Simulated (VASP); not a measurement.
A run of VASP 6.6.1:

File INCAR:

```
PREC     = Accurate       # precision mode
ENCUT    = 420            # plane-wave cutoff, eV
EDIFF    = 1E-6           # SCF threshold, eV
ISMEAR   = 0              # smearing method
SIGMA    = 0.04           # smearing width, eV
LREAL    = False          # projectors in reciprocal space
LASPH    = True           # aspherical terms in the spheres
NELM     = 120            # most SCF steps
ALGO     = Normal         # electronic algorithm
ISIF     = 2              # what is computed and relaxed
LWAVE    = False          # write WAVECAR
LCHARG   = False          # write CHGCAR
LDIPOL   = True         
IDIPOL   = 3            
DIPOL    = 0.5 0.5 0.646
GGA      = PE             # functional
IVDW     = 12             # dispersion correction
NBANDS   = 11             # bands
GGA_COMPAT= False        
NELMDL   = -8
```

File KPOINTS:

```
Automatic mesh
0
Gamma
  12 12 1
```

Contents of POSCAR:

```
BP
1.0
    3.2586927542      0.0000000000      0.0000000000
   -1.6293463771      2.8221107082      0.0000000000
    0.0000000000      0.0000000000     21.3200000000
B P
1 1
Direct
    0.3333333333      0.6666666667      0.6467158624
    0.0000000000      0.0000000000      0.6456179128
```

Potentials or basis: VASP PAW PBE potentials, release 64 (B, P).

The run is started by

```console
$ cat potpaw_PBE.64/B/POTCAR potpaw_PBE.64/P/POTCAR > POTCAR
$ mpirun -np 1 vasp_std > vasp.out
```

Hardware: 1 thread of Intel Xeon 8481C (shared host).

How long does it take, and how much memory?

It took 38 s on 1 thread of Intel Xeon 8481C, on a shared host, peak memory 0.28 GiB. Counts: scf iterations 23, k points 19.
